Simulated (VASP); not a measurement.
A run of VASP 6.6.1:

The input INCAR:

```
SYSTEM = Be
ALGO = Normal
EDIFF = 1E-7
EDIFFG = -0.005
ENCUT = 600
GGA = PS
IBRION = 2
ISIF = 3
ISMEAR = -1
LASPH = .True.
LCHARG = .False.
LREAL = .False.
LWAVE = .False.
NELM = 60
NSW = 60
PREC = Accurate
PSTRESS = 2900.0
SIGMA = 0.05
```

The input KPOINTS:

```
k-points
0
Gamma
  26 26 24
  0 0 0
```

Contents of POSCAR:

```
Be
1.0
    1.6763025644      0.0000000000      0.0000000000
   -0.8381512822      1.4517206052      0.0000000000
    0.0000000000      0.0000000000      1.5757244105
Be
1
Direct
    0.0000000000      0.0000000000      0.0000000000
```

Potentials or basis: VASP PAW PBE potentials, release 64 (Be).

The run is started by

```sh
$ cat potpaw_PBE.64/Be/POTCAR > POTCAR
$ mpirun -np 1 vasp_std > vasp.out
```

Hardware: 1 thread of Intel(R) Xeon(R) 6975P-C (Granite Rapids) (shared host).

How long does it take, and how much memory?

It took 14 s on 1 thread of Intel(R) Xeon(R) 6975P-C (Granite Rapids) (shared host), peak memory 0.12 GiB. Counts: scf iterations 38, k points 910, ion steps 9.
